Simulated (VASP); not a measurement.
Runs of VASP 6.6.1 on ZrS. The structure is that of space group Fm-3m (No. 225), or close to it. The cells are those of the table. 

```tsv
task	cell	k mesh	cutoff (eV)	gap on the mesh (eV)	pressure (GPa)
single point	a = 3.510 Å, angles 60.0°, 2 atoms	14 × 14 × 14	520	none	30.0
single point	a = 3.722 Å, angles 60.0°, 2 atoms	14 × 14 × 14	520	none	-3.0
single point	a = 3.632 Å, angles 60.0°, 2 atoms	14 × 14 × 14	520	none	(a)
single point	a = 3.587 Å, angles 60.0°, 2 atoms	14 × 14 × 14	520	none	15.0
relaxation of cell and atoms	relaxed to 30 GPa from a = 3.506 Å, angles 60.0°, 2 atoms	14 × 14 × 14	600	-	30.0
single point	a = 3.399 Å, angles 60.0°, 2 atoms	16 × 16 × 16	520	none	60.0
relaxation of cell and atoms	relaxed to 15 GPa from a = 3.585 Å, angles 60.0°, 2 atoms	14 × 14 × 14	600	-	15.0
```

Alike in all rows: level r2SCAN; potentials or basis VASP PAW PBE potentials, release 64 (Zr_sv, S); no spin polarisation; smearing gaussian 0.1 eV.

Problem. Fill in the values left out.

Solution. (a) 8.0.

Caveats: the PAW data sets were made with another functional, which shifts forces and pressure a little; the cell stands under pressure (at least some runs); the cell is relaxed towards a set pressure, so the run minimises the enthalpy, not the energy (at least some runs); the highest band is partly filled, so the run has too few bands (at least some runs); the cell stands under tension (at least some runs).

A k mesh can miss the band edges, and the runs leave out spin-orbit coupling on Zr.

A gap of «none» marks levels without a gap at the run's occupations.

Wall-clock times with 2 atoms in the input: r2SCAN single point (5 runs), 1.8 to 3.2 min each; r2SCAN cell relaxation (2 runs), 4.6 to 6 min each. They ran on one MPI rank of Intel Xeon Platinum 8559C (Emerald Rapids). Launch command: `mpirun -np 1 vasp_std > vasp.out`. Each time covers all that its run computed. The hosts were shared with other jobs, which can slow a run.
